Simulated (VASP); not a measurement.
Write the native input for VASP 6.6.1 that does the following.

```yaml
Task: single point
Functional: LDA
Potentials_or_basis: VASP PAW LDA potentials, release 64 (B, N)
Cutoff: 600 eV
k_mesh: 12 × 12 × 6
Occupations: gaussian, width 0.05 eV
Spin: no spin polarisation
Dipole_correction: no
Further_INCAR_settings: ALGO = Normal; EDIFF = 1e-06; NBANDS = 16
```

The structure of BN lies in POSCAR:

```
BN
1.0
    2.6135110804      0.0000000000      0.0000000000
   -1.3067555402      2.2633669887      0.0000000000
    0.0000000000      0.0000000000      3.8920407010
B N
2 2
Direct
    0.6666666667      0.3333333333      1.0176718777
    0.3333333333      0.6666666667      0.5176718777
    0.6666666667      0.3333333333      0.6252912690
    0.3333333333      0.6666666667      0.1252912690
```

This cell differs from its parent crystal: atoms shifted along a free coordinate, c/a of the conventional cell at fixed volume 1.4892.

The input as run:

INCAR

```
SYSTEM = BN
PREC     = Accurate       ! precision mode
ENCUT    = 600            ! plane-wave cutoff, eV
EDIFF    = 1E-6           ! SCF threshold, eV
ISMEAR   = 0              ! smearing method
SIGMA    = 0.05           ! smearing width, eV
LREAL    = .False.        ! projectors in reciprocal space
LASPH    = .True.         ! aspherical terms in the spheres
NELM     = 120            ! most SCF steps
ALGO     = Normal         ! electronic algorithm
ISIF     = 2              ! what is computed and relaxed
LWAVE    = .False.        ! write WAVECAR
LCHARG   = .True.         ! write CHGCAR
GGA      = CA             ! functional
LELF     = .True.         ! ELF
LVHAR    = .True.       
NBANDS   = 16             ! bands
GGA_COMPAT= .False.
```

KPOINTS

```
Automatic mesh
0
Gamma
  12 12 6
  0 0 0
```

Potentials or basis: VASP PAW LDA potentials, release 64 (B, N).

Launch:

```bash
$ cat potpaw_LDA.64/B/POTCAR potpaw_LDA.64/N/POTCAR > POTCAR
$ mpirun -np 1 vasp_std > vasp.out
```

Results of the run:

```
Pressure               : 3.7 GPa
Largest force          : 1.305 eV/Å
Band gap on the k mesh : 4.99 eV (least direct gap 6.98 eV)
```

Caveat: the stress differs along the axes, from -29 to 70 GPa; forces of over 1 eV/Å act on the atoms, so gaps and moduli don't describe the material at rest.

It took 20 s on 1 thread of Intel(R) Xeon(R) Processor (Emerald Rapids) (shared host), peak memory 0.15 GiB.
